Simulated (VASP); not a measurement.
Set up this calculation in VASP 6.6.1, as the native input.

* Task: single point
* Functional: r2SCAN
* Potentials or basis: VASP PAW PBE potentials, release 64 (Gd, N)
* Cutoff: 880 eV
* k mesh: 12 × 12 × 12
* Occupations: gaussian, width 0.05 eV
* Spin: no spin polarisation
* Dipole correction: no
* Second try: not_converged
* Further INCAR settings: ALGO = All; EDIFF = 1e-06; NBANDS = 18

The system is GdN.

```
Gd N
1.0
     0.00000    2.48655    2.48655
     2.48655    0.00000    2.48655
     2.48655    2.48655    0.00000
Gd N
1 1
Direct
  0.50000 0.50000 0.50000
  0.00000 0.00000 0.00000
```

One way to write it, as run:

POSCAR

```
GdN
1.0
    0.0000000000      2.4865533670      2.4865533670
    2.4865533670      0.0000000000      2.4865533670
    2.4865533670      2.4865533670      0.0000000000
Gd N
1 1
Direct
    0.5000000000      0.5000000000      0.5000000000
    0.0000000000      0.0000000000      0.0000000000
```

INCAR.step1

```
SYSTEM = GdN
  ALGO = All
  EDIFF = 1E-5
  ENCUT = 880
  GGA = PE
  GGA_COMPAT = .False.
  ISEARCH = 1
  ISMEAR = 0
  KPAR = 4
  LASPH = .True.
  LCHARG = .False.
  LMAXMIX = 6
  LREAL = .False.
  LWAVE = .True.
  NBANDS = 18
  NELM = 300
  PREC = Accurate
  SIGMA = 0.05
```

INCAR.step2

```
SYSTEM = GdN
  ALGO = All
  EDIFF = 1E-6
  ENCUT = 880
  GGA_COMPAT = .False.
  ISEARCH = 1
  ISIF = 2
  ISMEAR = 0
  ISTART = 1
  KPAR = 4
  LASPH = .True.
  LCHARG = .True.
  LMAXMIX = 6
  LMIXTAU = .True.
  LREAL = .False.
  LVHAR = .True.
  LWAVE = .False.
  METAGGA = R2SCAN
  NBANDS = 18
  NELM = 300
  PREC = Accurate
  SIGMA = 0.05
```

KPOINTS

```
k-points
0
Gamma
  12 12 12
  0 0 0
```

Potentials or basis: VASP PAW PBE potentials, release 64 (Gd, N).

Command:

```bash
$ cat potpaw_PBE.64/Gd/POTCAR potpaw_PBE.64/N/POTCAR > POTCAR
$ cp INCAR.step1 INCAR
$ mpirun -np 4 vasp_std > vasp.out
$ cp INCAR.step2 INCAR
$ mpirun -np 4 vasp_std > vasp.out
```

Results of the run:

The pressure is -4.7 GPa and the band gap on the k mesh is zero (an odd number of electrons rules out a gap without spin polarisation).

Caveat: the cell stands under tension; the PAW data sets were made with another functional, which shifts forces and pressure a little; spin-orbit coupling is left out, which moves the levels of the heavy elements; an odd number of electrons without spin polarisation forces a metal; a magnetic or distorted state may lie lower; the run has no spin polarisation; semilocal functionals describe open f shells poorly, which spoils levels, moments and volumes.

Wall time 11 min on 4 MPI ranks on AMD EPYC 7R43 64-Core Processor (Zen 3), on a shared host, peak memory 0.34 GiB a rank.
